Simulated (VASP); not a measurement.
A run of VASP 6.6.1:

Contents of POSCAR:

```
SnO2
1.0
    3.0621037128      0.0000000000      0.0000000000
   -1.5310518564      2.6518596043      0.0000000000
    0.0000000000      0.0000000000     28.8864204808
Sn O
1 2
Direct
    0.3333333333      0.6666666667      0.3115650832
    0.6666666667      0.3333333333      0.3533665693
    0.6666666667      0.3333333333      0.2697635971
```

The input INCAR.step1:

```
SYSTEM = SnO2
ALGO = Normal ; DIPOL = 0.5 0.5 0.312
EDIFF = 1E-5 ; ENCUT = 1100
GGA = PE ; GGA_COMPAT = .False.
IDIPOL = 3 ; ISMEAR = 0
LASPH = .True. ; LCHARG = .False.
LDIPOL = .True. ; LREAL = .False.
LWAVE = .True. ; NBANDS = 20
NELM = 120 ; NELMDL = -8
PREC = Accurate ; SIGMA = 0.01
```

The input INCAR.step2:

```
SYSTEM = SnO2
ALGO = Normal ; DIPOL = 0.5 0.5 0.312
EDIFF = 1E-6 ; ENCUT = 1100
GGA_COMPAT = .False. ; IDIPOL = 3
ISIF = 2 ; ISMEAR = 0
ISTART = 1 ; LASPH = .True.
LCHARG = .False. ; LDIPOL = .True.
LMIXTAU = .True. ; LREAL = .False.
LWAVE = .False. ; METAGGA = R2SCAN
NBANDS = 20 ; NELM = 120
PREC = Accurate ; SIGMA = 0.01
```

Contents of KPOINTS:

```
k-points
0
Gamma
  12 12 1
  0 0 0
```

Potentials or basis: VASP PAW PBE potentials, release 64 (Sn_d, O_h).

Launch:

```sh
$ cat potpaw_PBE.64/Sn_d/POTCAR potpaw_PBE.64/O_h/POTCAR > POTCAR
$ cp INCAR.step1 INCAR
$ mpirun -np 1 vasp_std > vasp.out
$ cp INCAR.step2 INCAR
$ mpirun -np 1 vasp_std > vasp.out
```

Hardware: 1 thread of Intel(R) Xeon(R) Platinum 8488C (Sapphire Rapids), with other jobs on the host.

How long does it take, and how much memory?

It took 39 min on 1 thread of Intel(R) Xeon(R) Platinum 8488C (Sapphire Rapids), on a shared host, peak memory 1.1 GiB. Counts: k points 19.
